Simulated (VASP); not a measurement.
Write the native input for VASP 6.6.1 that does the following.

```
Task                   : single point
Functional             : LDA
Potentials or basis    : VASP PAW LDA potentials, release 64 (Ga_d, P)
Cutoff                 : 520 eV
k mesh                 : 6 × 6 × 6
Occupations            : gaussian, width 0.01 eV
Spin                   : no spin polarisation
Dipole correction      : no
Further INCAR settings : ALGO = Normal; EDIFF = 1e-07; NBANDS = 16
```

The structure of GaP lies in POSCAR:

```
GaP
1.0
    0.0000000000      2.7252500000      2.7252500000
    2.7252500000      0.0000000000      2.7252500000
    2.7252500000      2.7252500000      0.0000000000
Ga P
1 1
Direct
    0.0000000000      0.0000000000      0.0000000000
    0.2536693881      0.2463306119      0.2463306119
```

One way to write it, as run:

INCAR

```
ALGO = Normal
EDIFF = 1E-7
ENCUT = 520
GGA = CA
ISIF = 2
ISMEAR = 0
LASPH = True
LCHARG = False
LREAL = False
LWAVE = False
NBANDS = 16
NELM = 60
PREC = Accurate
SIGMA = 0.01
```

KPOINTS

```
k-points
0
Gamma
  6 6 6
```

Potentials or basis: VASP PAW LDA potentials, release 64 (Ga_d, P).

The run is started by

```bash
$ cat potpaw_LDA.64/Ga_d/POTCAR potpaw_LDA.64/P/POTCAR > POTCAR
$ mpirun -np 1 vasp_std > vasp.out
```

It gave:

| Property | Result |
| --- | --- |
| Pressure | -2.6 GPa |
| Largest force | 0.194 eV/Å |
| Band gap on the k mesh | 1.42 eV, indirect (least direct gap 1.57 eV) |

Run time: 37 s on 1 thread of Intel Xeon 8259CL, with other jobs on the host, peak memory 0.16 GiB.
